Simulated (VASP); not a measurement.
AcS, 2 atoms in the cell. Symmetry: Fm-3m, No. 225, cubic system. Conventional cell: a = 6.223 Å, b = 6.223 Å, c = 6.223 Å, α = 90.00°, β = 90.00°, γ = 90.00°. Within 4.1 Å of Ac (site symmetry m-3m) lie 6 S at 3.11 Å. Within 4.1 Å of S (site symmetry m-3m) lie 6 Ac at 3.11 Å. 

| Quantity | Value |
| --- | --- |
| Program | VASP 6.6.1 |
| Task | single point |
| Functional | PBE |
| Potentials or basis | VASP PAW PBE potentials, release 64 (Ac, S) |
| Cutoff | 520 eV |
| k mesh | 10 × 10 × 10 |
| Occupations | gaussian, width 0.05 eV |
| Spin | no spin polarisation |
| Dipole correction | no |
| Further INCAR settings | ALGO = Normal; EDIFF = 1e-06; NBANDS = 16 |

Potentials or basis: VASP PAW PBE potentials, release 64 (Ac, S).

Command:

```console
$ cat potpaw_PBE.64/Ac/POTCAR potpaw_PBE.64/S/POTCAR > POTCAR
$ mpirun -np 1 vasp_std > vasp.out
```

Hardware: 1 thread of Intel(R) Xeon(R) 6975P-C (Granite Rapids), with other jobs on the host.

**Question.** Estimate the wall time of this run.

**Answer.** It took 24 s on 1 thread of Intel(R) Xeon(R) 6975P-C (Granite Rapids), with other jobs on the host, peak memory 0.24 GiB. Counts: scf iterations 15, k points 47.
